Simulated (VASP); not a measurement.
Input of a VASP 6.6.1 run:

Contents of INCAR:

```
PREC     = Accurate       # precision mode
ENCUT    = 600            # plane-wave cutoff, eV
EDIFF    = 1E-6           # SCF threshold, eV
ISMEAR   = 0              # smearing method
SIGMA    = 0.02           # smearing width, eV
LREAL    = False          # projectors in reciprocal space
LASPH    = True           # aspherical terms in the spheres
NELM     = 120            # most SCF steps
ALGO     = Normal         # electronic algorithm
ISIF     = 2              # what is computed and relaxed
LWAVE    = False          # write WAVECAR
LCHARG   = True           # write CHGCAR
GGA      = PE             # functional
LELF     = True           # ELF
LVHAR    = True         
NBANDS   = 11             # bands
GGA_COMPAT= False
```

File KPOINTS:

```
regular mesh
0
Gamma
  9 9 9
```

Contents of POSCAR:

```
BN
1.0
   -0.0135483041      1.8166148792      1.8166148792
    1.8166148792     -0.0135483041      1.8166148792
    1.8166148792      1.8166148792     -0.0135483041
B N
1 1
Direct
   -0.0000369214     -0.0000369214     -0.0000369214
    0.2500369214      0.2500369214      0.2500369214
```

Potentials or basis: VASP PAW PBE potentials, release 64 (B, N).

Command:

```bash
$ cat potpaw_PBE.64/B/POTCAR potpaw_PBE.64/N/POTCAR > POTCAR
$ mpirun -np 1 vasp_std > vasp.out
```

(1) Estimate the pressure.

(2) Predict the band gap on the k mesh.

## Answers

(1) -6.6 GPa.

(2) 4.55 eV (least direct gap 8.57 eV).

Caveat: the cell differs from its parent crystal (strained cell); the cell stands under tension.

The PBE single point behind this (2 atoms in its input) took 14 s on one MPI rank of Intel Xeon (Emerald Rapids). The host was shared, so the time is rough.
